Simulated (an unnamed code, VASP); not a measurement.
## Two plane-wave programs on TiO2

```
CELL_PARAMETERS angstrom
-1.92668 1.92668 4.66568
1.92668 -1.92668 4.66568
1.92668 1.92668 -4.66568
ATOMIC_POSITIONS crystal
Ti 0.75000 0.25000 0.50000
Ti 0.00000 0.00000 0.00000
O 0.53946 0.03946 0.50000
O 0.78946 0.78946 0.00000
O 0.21054 0.21054 0.00000
O 0.96054 0.46054 0.50000
```

Change from the starting cell: epitaxial_xy strain +2.0%.

Alike in both runs: task single point; functional PBE; k mesh 10 × 10 × 10; occupations fermi-dirac, width 0.02 eV; no spin polarisation.

|  | VASP | unnamed code |
| --- | --- | --- |
| version | VASP 6.6.1 | unnamed code |
| potentials or method | VASP PAW PBE potentials, release 64 (Ti_sv, O) | plane waves, PAW |
| plane-wave cutoff (eV) | 520 | 420 |
| valence electrons in the cell | 48 | 48 |

VASP gave:

| Property | Result |
| --- | --- |
| gap on the k mesh at the Fermi level (eV) | 1.98 |
| pressure (GPa) | 1.3 |
| traceless stress, the component that is largest in VASP (GPa) | 4.35 |
| rms of the force components (eV/Å) | 0.068 |

Task: Which values does the unnamed code return?

Result: gap on the k mesh at the Fermi level (eV): 2.00; pressure (GPa): 0.7; traceless stress, the component that is largest in VASP (GPa): 4.20; rms of the force components (eV/Å): 0.053.

Atom by atom the forces differ by 0.015 eV/Å (rms over components). The functional is the same, so the differences come from potentials, cutoffs and numerics.

Cost of the runs:

|  | VASP | unnamed code |
| --- | --- | --- |
| wall time | not given | 5 s |
| run on | 1 core | 2 threads |
| processor | Intel Xeon 8259CL | AMD EPYC 7R13 (Zen 3) |
| launch command | `mpirun -np 1 vasp_std > vasp.out` | `dft run input.yaml --threads 2 --pin off --max-ram 20275MiB --backend cpu --events-out ev --progress --plain --runs-dir out` |

Each time is that of a single run on a shared host, so it is rough. A run may also have computed things that aren't shown. The unnamed code was a development build.
